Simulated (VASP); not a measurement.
# PtSe2 (P-3m1) in VASP: a series of runs, part 2 of 2

VASP 6.6.1.

**3. Single point, PBE, non-collinear spin, zero start, spin-orbit coupling**

Input file INCAR:

```
SYSTEM = PtSe2
PREC = Accurate
ENCUT = 500
EDIFF = 1E-6
ISMEAR = -1
SIGMA = 0.02
LREAL = .FALSE.
LASPH = .TRUE.
NELM = 200
ALGO = Normal
ISIF = 2
LWAVE = .FALSE.
LCHARG = .FALSE.
LNONCOLLINEAR = .TRUE.
MAGMOM = 0 0 0 0 0 0 0 0 0
LORBIT = 11
LSORBIT = .TRUE.
GGA_COMPAT = .FALSE.
LORBMOM = .TRUE.
LMAXMIX = 4
GGA = PE
NBANDS = 35
```

Input file KPOINTS:

```
regular mesh
0
G
  6 6 4
  0 0 0
```

Input file POSCAR:

```
PtSe2
1.0
    3.7286503718      0.0000000000      0.0000000000
   -1.8643251859      3.2291059439      0.0000000000
    0.0000000000      0.0000000000      5.2771565663
Pt Se
1 2
Direct
    0.0000000000      0.0000000000      0.0000000000
    0.3333333333      0.6666666667      0.2462188986
    0.6666666667      0.3333333333      0.7537811014
```

Potentials or basis: VASP PAW PBE potentials, release 64 (Pt, Se).

On the command line:

```sh
$ cat potpaw_PBE.64/Pt/POTCAR potpaw_PBE.64/Se/POTCAR > POTCAR
$ mpirun -np 1 vasp_ncl > vasp.out
```

Wall time 2.8 min (1 thread of Intel Xeon 8481C, shared host); peak memory 0.34 GiB.

The run converged. Its results:

```yaml
Free_energy: -14.6465 eV
Pressure: 3.9 GPa
Largest_force: 0.203 eV/Å
Net_moment: 0.00 μB per cell
Valence_electrons_inside_the_program's_atomic_spheres: Pt 9.39; Se 3.79
```

Forces in eV/Å, atoms in the order of the input:
```
Pt   0.000  0.000  0.000
Se   0.000  0.000  0.203
Se   0.000  0.000 -0.203
```

Stress tensor (GPa, compression positive):
```
4.49 0.00 0.00
0.00 4.49 0.00
0.00 0.00 2.81
```

Moments on the atoms (μB; x, y, z):
```
Pt  0.00 0.00 0.00
Se  0.00 0.00 0.00
Se  0.00 0.00 0.00
```

Caveat: the cell stands under pressure.

**4. Single point, LDA**

Input file INCAR:

```
PREC = Accurate
ENCUT = 500
EDIFF = 1E-6
ISMEAR = -1
SIGMA = 0.02
LREAL = False
LASPH = True
NELM = 120
ALGO = Normal
ISIF = 2
LWAVE = False
LCHARG = False
GGA = CA
NBANDS = 18
GGA_COMPAT = False
```

Input file KPOINTS:

```
Automatic mesh
0
Gamma
  6 6 4
```

POSCAR is that of step 3.

Potentials or basis: VASP PAW LDA potentials, release 64 (Pt, Se).

On the command line:

```sh
$ cat potpaw_LDA.64/Pt/POTCAR potpaw_LDA.64/Se/POTCAR > POTCAR
$ mpirun -np 1 vasp_std > vasp.out
```

OUTCAR:

```text
PREC = Accurate
   ENCUT = 500
   EDIFF = 1E-6
   ISMEAR = -1
   LREAL = False
   LASPH = True
   NELM = 120
   ISIF = 2
   GGA = CA

 ion  position               nearest neighbor table
   1  0.000  0.000  0.000-   2 2.51   3 2.51   3 2.51   2 2.51   3 2.51   2 2.51
   2  0.333  0.667  0.246-   1 2.51   1 2.51   1 2.51
   3  0.667  0.333  0.754-   1 2.51   1 2.51   1 2.51

  LATTYP: Found a hexagonal cell.
 ALAT       =     3.7286503718
 C/A-ratio  =     1.4152993818

[... 693 lines left out ...]

  FORCE on cell =-STRESS in cart. coord.  units (eV):
  Direction    XX          YY          ZZ          XY          YZ          ZX
  --------------------------------------------------------------------------------------
  -------------------------------------------------------------------------------------
  Total       -1.0970543     -1.0970543     -1.5588580      0.0000000      0.0000000      0.0000000
  in kB      -27.6633511    -27.6633511    -39.3082051      0.0000000      0.0000000      0.0000000
  external PRESSURE =     -31.5449691 kB  Pullay stress =       0.0000000 kB

 VOLUME and BASIS-vectors are now :
 -----------------------------------------------------------------------------
  energy-cutoff  :      500.00
  volume of cell :       63.54
      direct lattice vectors                 reciprocal lattice vectors
     3.728650372  0.000000000  0.000000000     0.268193555  0.154841621  0.000000000
    -1.864325186  3.229105944  0.000000000     0.000000000  0.309683243  0.000000000
     0.000000000  0.000000000  5.277156566     0.000000000  0.000000000  0.189495988

 POSITION                                       TOTAL-FORCE (eV/Angst)
 -----------------------------------------------------------------------------------
      0.00000      0.00000      0.00000        -0.000000      0.000000      0.000000
     -0.00000      2.15274      1.29934         0.000000      0.000000     -0.209870
      1.86433      1.07637      3.97782        -0.000000     -0.000000      0.209870
 -----------------------------------------------------------------------------------
    total drift:                               -0.000000      0.000000      0.000000

  FREE ENERGIE OF THE ION-ELECTRON SYSTEM (eV)
  ---------------------------------------------------
  free  energy   TOTEN  =       -17.0184042335 eV

  energy  without entropy=      -17.0175790618  energy(sigma->0) =      -17.01799165
```

OSZICAR:

```text
N       E                     dE             d eps       ncg     rms          rms(c)
DAV:   1     0.104317834195E+03    0.10432E+03   -0.98028E+03   880   0.103E+03
DAV:   2    -0.129098278200E+02   -0.11723E+03   -0.11317E+03  1054   0.207E+02
DAV:   3    -0.178479340944E+02   -0.49381E+01   -0.49069E+01  1048   0.426E+01
DAV:   4    -0.178845457359E+02   -0.36612E-01   -0.36598E-01  1072   0.402E+00
DAV:   5    -0.178849544036E+02   -0.40867E-03   -0.40866E-03  1030   0.408E-01    0.126E+01
DAV:   6    -0.172726004413E+02    0.61235E+00   -0.42698E+00   898   0.183E+01    0.753E+00
DAV:   7    -0.170516718334E+02    0.22093E+00   -0.85114E-01   888   0.892E+00    0.374E+00
DAV:   8    -0.170212805334E+02    0.30391E-01   -0.56672E-02   948   0.166E+00    0.764E-01
DAV:   9    -0.170184233015E+02    0.28572E-02   -0.65131E-03   954   0.727E-01    0.197E-01
DAV:  10    -0.170184133398E+02    0.99617E-05   -0.11924E-03   958   0.206E-01    0.397E-02
DAV:  11    -0.170184055435E+02    0.77962E-05   -0.53547E-05  1016   0.559E-02    0.273E-02
DAV:  12    -0.170184043554E+02    0.11881E-05   -0.73565E-06   966   0.144E-02    0.359E-03
DAV:  13    -0.170184042335E+02    0.12198E-06   -0.73193E-07   508   0.614E-03
   1 F= -.17018404E+02 E0= -.17017992E+02  d E =-.825172E-03
```

Run time: 19 s. Hardware: 1 thread of Intel Xeon (Emerald Rapids), shared host; peak memory 0.17 GiB.

What came out:

| Quantity | Value |
| --- | --- |
| Free energy | -17.0184 eV |
| Pressure | -3.2 GPa |
| Largest force | 0.210 eV/Å |
| Band gap on the k mesh | zero (bands 11 and 12 overlap by 0.22 eV) |

Forces on the atoms (eV/Å):
```
Pt   0.000  0.000  0.000
Se   0.000  0.000 -0.210
Se   0.000  0.000  0.210
```

Stress tensor (GPa, compression positive):
```
-2.77  0.00  0.00
 0.00 -2.77  0.00
 0.00  0.00 -3.93
```

Caveat: the cell stands under tension; spin-orbit coupling is left out, which moves the levels of the heavy elements.

**5. Single point, r2SCAN**

POSCAR is that of step 4.

Input file INCAR.step1:

```
SYSTEM = PtSe2
  PREC = Accurate
  ENCUT = 550
  ISMEAR = -1
  SIGMA = 0.02
  LREAL = .FALSE.
  LASPH = .TRUE.
  NELM = 120
  NBANDS = 18
  GGA = PE
  ALGO = Normal
  EDIFF = 1E-5
  LWAVE = .TRUE.
  LCHARG = .FALSE.
  GGA_COMPAT = .FALSE.
```

Input file INCAR.step2:

```
SYSTEM = PtSe2
  PREC = Accurate
  ENCUT = 550
  EDIFF = 1E-6
  ISMEAR = -1
  SIGMA = 0.02
  LREAL = .FALSE.
  LASPH = .TRUE.
  NELM = 120
  ALGO = Normal
  ISIF = 2
  LWAVE = .FALSE.
  LCHARG = .FALSE.
  METAGGA = R2SCAN
  LMIXTAU = .TRUE.
  NBANDS = 18
  ISTART = 1
  GGA_COMPAT = .FALSE.
```

Input file KPOINTS:

```
Automatic mesh
0
G
  6 6 4
  0 0 0
```

Potentials or basis: VASP PAW PBE potentials, release 64 (Pt, Se).

On the command line:

```sh
$ cat potpaw_PBE.64/Pt/POTCAR potpaw_PBE.64/Se/POTCAR > POTCAR
$ cp INCAR.step1 INCAR
$ mpirun -np 1 vasp_std > vasp.out
$ cp INCAR.step2 INCAR
$ mpirun -np 1 vasp_std > vasp.out
```

Run time: 67 s. Hardware: 1 thread of Intel Xeon 8481C, shared host; peak memory 0.21 GiB.

It converged, with:

| Property | Result |
| --- | --- |
| Free energy | -81.4723 eV |
| Pressure | 1.4 GPa |
| Largest force | 0.009 eV/Å |
| Band gap on the k mesh | zero (bands 11 and 12 overlap by 0.02 eV) |

Forces on the atoms (eV/Å):
```
Pt   0.000  0.000  0.000
Se   0.000  0.000 -0.009
Se   0.000  0.000  0.009
```

Stress tensor (GPa, compression positive):
```
1.49 0.00 0.00
0.00 1.49 0.00
0.00 0.00 1.36
```

Levels at points of the mesh, in eV from the Fermi level:
```
           k point  band 9  band 10  band 11  band 12  band 13  band 14
(0.00, 0.00, 0.00)   -1.22    -1.22     0.04     1.49     1.49     4.18
(0.50, 0.00, 0.00)   -3.63    -3.54    -3.17     0.71     2.14     4.81
(0.00, 0.00, 0.50)   -1.96    -1.56    -1.56     2.15     2.15     5.11
(0.50, 0.00, 0.50)   -3.43    -2.99    -1.71     1.04     1.52     4.45
```

Caveat: the PAW data sets were made with another functional, which shifts forces and pressure a little; spin-orbit coupling is left out, which moves the levels of the heavy elements.

**6. Single point, PBE**

Input file INCAR:

```
PREC     = Accurate       # precision mode
ENCUT    = 500            # plane-wave cutoff, eV
EDIFF    = 1E-6           # SCF threshold, eV
ISMEAR   = -1             # smearing method
SIGMA    = 0.02           # smearing width, eV
LREAL    = F              # projectors in reciprocal space
LASPH    = T              # aspherical terms in the spheres
NELM     = 120            # most SCF steps
ALGO     = Normal         # electronic algorithm
ISIF     = 2              # what is computed and relaxed
LWAVE    = F              # write WAVECAR
LCHARG   = T              # write CHGCAR
GGA      = PE             # functional
LELF     = T              # ELF
LVHAR    = T            
NBANDS   = 18             # bands
GGA_COMPAT= F
```

Input file KPOINTS:

```
Automatic mesh
0
Gamma
  6 6 4
```

POSCAR is that of step 5.

Potentials or basis: VASP PAW PBE potentials, release 64 (Pt, Se).

On the command line:

```sh
$ cat potpaw_PBE.64/Pt/POTCAR potpaw_PBE.64/Se/POTCAR > POTCAR
$ mpirun -np 1 vasp_std > vasp.out
```

Wall time 21 s (1 thread of Intel Xeon (Emerald Rapids), shared host); peak memory 0.19 GiB.

It converged, with:

* Free energy: -14.2474 eV
* Pressure: 3.8 GPa
* Largest force: 0.172 eV/Å
* Band gap on the k mesh: zero (bands 11 and 12 overlap by 0.15 eV)

Forces on the atoms (eV/Å):
```
Pt   0.000  0.000  0.000
Se   0.000  0.000  0.172
Se   0.000  0.000 -0.172
```

Stress tensor (GPa, compression positive):
```
4.36 0.00 0.00
0.00 4.36 0.00
0.00 0.00 2.57
```

Levels at points of the mesh, in eV from the Fermi level:
```csv
k point,band 9,band 10,band 11,band 12,band 13,band 14
"(0.00, 0.00, 0.00)",-1.02,-1.02,0.18,1.52,1.52,3.84
"(0.50, 0.00, 0.00)",-3.32,-3.28,-2.94,0.70,2.15,4.61
"(0.00, 0.00, 0.50)",-1.80,-1.35,-1.35,2.16,2.16,4.75
"(0.50, 0.00, 0.50)",-3.13,-2.74,-1.52,1.07,1.48,4.23
```

Caveat: the cell stands under pressure; spin-orbit coupling is left out, which moves the levels of the heavy elements.

**7. The runs side by side**

```tsv
level	potentials or basis	spin	cutoff (eV)	gap on the mesh (eV)	pressure (GPa)	largest force (eV/Å)
PBE	VASP PAW PBE potentials, release 64 (Pt, Se)	off	500	none	3.8	0.17
PBE	VASP PAW PBE potentials, release 64 (Pt, Se)	non-collinear, zero start, SOC	500	-	3.9	0.20
LDA	VASP PAW LDA potentials, release 64 (Pt, Se)	off	500	none	-3.2	0.21
r2SCAN	VASP PAW PBE potentials, release 64 (Pt, Se)	off	550	none	1.4	0.01
```

Alike in all rows: task single point; cell as given; k mesh 6 × 6 × 4; smearing fermi-dirac 0.02 eV.

Caveats: spin-orbit coupling is left out, which moves the levels of the heavy elements (at least some runs); the cell stands under pressure (at least some runs); the cell stands under tension (at least some runs); the PAW data sets were made with another functional, which shifts forces and pressure a little (at least some runs).

Absolute energies hang on the potentials; compare differences alone.
